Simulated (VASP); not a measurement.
The system is Sr4AgRu.

```
Sr Ag Ru
1.0
     4.94037    0.00000    0.00000
    -2.47018    4.27848    0.00000
     0.00000    0.00000    8.89863
Sr Ag Ru
4 1 1
Direct
  0.33333 0.66667 0.81040
  0.33333 0.66667 0.18960
  0.66667 0.33333 0.18960
  0.66667 0.33333 0.81040
  0.00000 0.00000 0.50000
  0.00000 0.00000 0.00000
```

The cell was generated, and may not be a known phase.

- Program: VASP 6.6.1
- Task: relaxation of cell and atoms
- Functional: PBE
- Potentials or basis: VASP PAW PBE potentials, release 64 (Sr_sv, Ag, Ru_pv)
- Cutoff: 600 eV
- k mesh: 6 × 6 × 2
- Occupations: gaussian, width 0.1 eV
- Spin: no spin polarisation

At the start: pressure 3.5 GPa; volume 31.35 Å³/atom.

Task: Where does the relaxation end?

Result: Over 14 steps the energy falls by 357.2 meV/atom and the volume is 30.68 Å³/atom (-2.1 %); space group P6/mmm (No. 191, to 0.1 Å) before and after.

Step by step:
| step | energy change (eV) | largest force (eV/Å) | pressure (GPa) | volume (Å³) |
| --- | --- | --- | --- | --- |
| 1 | 0.0000 | 0.4514 | 3.51 | 188.09 |
| 2 | -0.8888 | 0.7100 | 0.14 | 206.65 |
| 3 | -1.0123 | 0.8265 | -0.78 | 214.79 |
| 4 | -1.0264 | 0.8690 | -1.10 | 217.90 |
| 5 | -1.2574 | 0.8355 | -1.16 | 212.39 |
| 6 | -1.8864 | 0.6291 | -0.97 | 195.78 |
| 7 | -1.2783 | 1.1049 | 3.89 | 162.16 |
| 8 | -2.0022 | 0.6788 | -0.12 | 186.97 |
| 9 | -2.0502 | 0.0983 | 1.48 | 174.60 |
| 10 | -2.0900 | 0.3877 | 0.72 | 179.50 |
| 11 | -2.0899 | 0.3348 | 0.87 | 178.43 |
| 12 | -2.1140 | 0.3086 | -0.29 | 185.86 |
| 13 | -2.1389 | 0.0632 | 0.16 | 182.66 |
| 14 | -2.1430 | 0.0093 | -0.04 | 184.10 |

Final structure:
```cif
data_structure
_symmetry_space_group_name_H-M 'P 1'
_symmetry_Int_Tables_number 1
_cell_length_a 5.5344
_cell_length_b 5.5344
_cell_length_c 6.9403
_cell_angle_alpha 90.000
_cell_angle_beta 90.000
_cell_angle_gamma 120.000
_cell_volume 184.10
loop_
_atom_site_label
_atom_site_type_symbol
_atom_site_fract_x
_atom_site_fract_y
_atom_site_fract_z
_atom_site_occupancy
Sr1 Sr 0.33333 0.66667 0.76209 1
Sr2 Sr 0.33333 0.66667 0.23791 1
Sr3 Sr 0.66667 0.33333 0.23791 1
Sr4 Sr 0.66667 0.33333 0.76209 1
Ag1 Ag 0.00000 0.00000 0.50000 1
Ru1 Ru 0.00000 0.00000 0.00000 1
```

Caveat: a cell axis changed by over 15 % at a fixed basis, so the end point is rough.

The PBE cell relaxation behind this (6 atoms in its input) took 68 min of wall time on one MPI rank of Intel Xeon Platinum 8488C (Sapphire Rapids). Command: `mpirun -np 1 vasp_std > vasp.out`. The host was shared with other jobs, which can slow a run.
